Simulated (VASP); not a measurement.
# InGaAs2 (Pm) in VASP: notebook, part 2 of 2

VASP 6.6.1.

## (3) Single point, r2SCAN

File POSCAR:

```
InGaAs2
1.0
    4.1532821655      0.0000000000      0.0000000000
    0.0000000000      4.1532821655      0.0000000000
    0.1184460526      0.0000000000      5.9223026311
In Ga As
1 1 2
Direct
    0.0042287123      0.0000000000      0.4999440447
    0.4999700624      0.5000000000     -0.0000442516
    0.4992207334      0.0000000000      0.7699241627
   -0.0034195080      0.5000000000      0.2301760442
```

File INCAR.step1:

```
SYSTEM = InGaAs2
PREC = Accurate
ENCUT = 520
ISMEAR = 0
SIGMA = 0.01
LREAL = .False.
LASPH = .True.
NELM = 100
NBANDS = 26
GGA = PE
ALGO = Normal
EDIFF = 1E-4
LWAVE = .True.
LCHARG = .False.
```

File INCAR.step2:

```
SYSTEM = InGaAs2
PREC = Accurate
ENCUT = 520
EDIFF = 1E-6
ISMEAR = 0
SIGMA = 0.01
LREAL = .False.
LASPH = .True.
NELM = 100
ALGO = Normal
ISIF = 2
LWAVE = .False.
LCHARG = .True.
METAGGA = R2SCAN
LMIXTAU = .True.
LELF = .True.
LVHAR = .True.
NBANDS = 26
ISTART = 1
```

File KPOINTS:

```
Automatic mesh
0
Gamma
  8 8 6
  0 0 0
```

Potentials or basis: VASP PAW PBE potentials, release 64 (In_d, Ga_d, As).

Started as:

```
> cat potpaw_PBE.64/In_d/POTCAR potpaw_PBE.64/Ga_d/POTCAR potpaw_PBE.64/As/POTCAR > POTCAR
> cp INCAR.step1 INCAR
> mpirun -np 1 vasp_std > vasp.out
> cp INCAR.step2 INCAR
> mpirun -np 1 vasp_std > vasp.out
```

OUTCAR:

```text
SYSTEM = InGaAs2
   PREC = Accurate
   ENCUT = 520
   EDIFF = 1E-6
   ISMEAR = 0
   LREAL = .False.
   LASPH = .True.
   NELM = 100
   ISIF = 2
   METAGGA = R2SCAN
   ISTART = 1

 ion  position               nearest neighbor table
   1  0.004  0.000  0.500-   3 2.61   4 2.62   4 2.62   3 2.63
   2  0.500  0.500  1.000-   4 2.47   3 2.48   3 2.48   4 2.50
   3  0.499  0.000  0.770-   2 2.48   2 2.48   1 2.61   1 2.63
   4  0.997  0.500  0.230-   2 2.47   2 2.50   1 2.62   1 2.62

  LATTYP: Found a simple monoclinic cell.
 ALAT       =     4.1532821655
[... 896 lines left out ...]
  Direction    XX          YY          ZZ          XY          YZ          ZX
  --------------------------------------------------------------------------------------
  -------------------------------------------------------------------------------------
  Total        0.0009665      0.0214922      0.0162074      0.0000000      0.0000000     -0.5962987
  in kB        0.0151587      0.3370687      0.2541845      0.0000000      0.0000000     -9.3519246
  external PRESSURE =       0.2021373 kB  Pullay stress =       0.0000000 kB

 VOLUME and BASIS-vectors are now :
 -----------------------------------------------------------------------------
  energy-cutoff  :      520.00
  volume of cell :      102.16
      direct lattice vectors                 reciprocal lattice vectors
     4.153282166  0.000000000  0.000000000     0.240773432  0.000000000 -0.004815469
     0.000000000  4.153282166  0.000000000     0.000000000  0.240773432  0.000000000
     0.118446053  0.000000000  5.922302631     0.000000000  0.000000000  0.168853242

 POSITION                                       TOTAL-FORCE (eV/Angst)
 -----------------------------------------------------------------------------------
      0.07678      0.00000      2.96082         0.001419      0.000000     -0.000644
      2.19496      2.07664      5.92204        -0.004009      0.000000      0.001600
      2.16460      0.00000      4.55972        -0.000293      0.000000     -0.004032
      4.16634      2.07664      1.36317         0.002883      0.000000      0.003076
 -----------------------------------------------------------------------------------
    total drift:                               -0.004608      0.000000      0.000869

  FREE ENERGIE OF THE ION-ELECTRON SYSTEM (eV)
  ---------------------------------------------------
  free  energy   TOTEN  =       -65.0151558111 eV

  energy  without entropy=      -65.0151558111  energy(sigma->0) =      -65.01515581
```

OSZICAR.step1:

```text
N       E                     dE             d eps       ncg     rms          rms(c)
DAV:   1     0.277013674102E+03    0.27701E+03   -0.16832E+04  6776   0.174E+03
DAV:   2     0.160670966280E+02   -0.26095E+03   -0.25202E+03  7104   0.411E+02
DAV:   3    -0.151521283974E+02   -0.31219E+02   -0.30799E+02  8472   0.135E+02
DAV:   4    -0.162732720158E+02   -0.11211E+01   -0.11182E+01  7894   0.266E+01
DAV:   5    -0.163074922326E+02   -0.34220E-01   -0.34205E-01  9616   0.464E+00    0.551E+00
DAV:   6    -0.159103955471E+02    0.39710E+00   -0.65862E-01  9428   0.112E+01    0.305E+00
DAV:   7    -0.158735968698E+02    0.36799E-01   -0.32854E-01 10388   0.355E+00    0.858E-01
DAV:   8    -0.158740142302E+02   -0.41736E-03   -0.39017E-02  8522   0.231E+00    0.337E-01
DAV:   9    -0.158748014076E+02   -0.78718E-03   -0.47883E-03  8948   0.103E+00    0.160E-01
DAV:  10    -0.158750510771E+02   -0.24967E-03   -0.64346E-04  7414   0.192E-01    0.878E-02
DAV:  11    -0.158751642248E+02   -0.11315E-03   -0.29800E-04  6198   0.142E-01    0.555E-02
DAV:  12    -0.158751633886E+02    0.83624E-06   -0.35795E-05  4468   0.570E-02
   1 F= -.15875163E+02 E0= -.15875159E+02  d E =-.938385E-05
```

Wall time 7.4 min (1 thread of Intel Xeon 6975P-C (Granite Rapids), shared host); peak memory 0.49 GiB.

Results:

```
Free energy            : -65.0152 eV
Pressure               : 0.0 GPa
Largest force          : 0.004 eV/Å
Band gap on the k mesh : 0.27 eV
```

Forces in eV/Å, atoms in the order of the input:
```
In   0.001  0.000 -0.001
Ga  -0.004  0.000  0.002
As   0.000  0.000 -0.004
As   0.003  0.000  0.003
```

Levels at points of the mesh, in eV from the valence-band top:
```
           k point  band 16  band 17  band 18  band 19  band 20  band 21
(0.00, 0.00, 0.00)    -0.21    -0.01     0.00     0.27     1.83     2.15
(0.50, 0.00, 0.00)    -3.01    -1.51    -0.87     2.35     3.48     5.17
(0.00, 0.50, 0.00)    -3.01    -1.51    -0.87     2.36     3.49     5.20
(0.50, 0.50, 0.00)    -2.61    -2.55    -2.36     1.68     1.72     1.98
(0.00, 0.00, 0.50)    -1.96    -1.25    -1.25     2.17     2.28     3.19
(0.50, 0.00, 0.50)    -1.23    -1.06    -0.78     0.87     1.48     4.57
(0.00, 0.50, 0.50)    -1.16    -1.13    -0.78     0.90     1.45     4.58
(0.50, 0.50, 0.50)    -3.27    -3.15    -3.14     4.52     4.52     4.71
```

Caveat: semilocal functionals underestimate gaps, and a narrow one can read as zero; the PAW data sets were made with another functional, which shifts forces and pressure a little; spin-orbit coupling is left out, which moves the levels of the heavy elements.
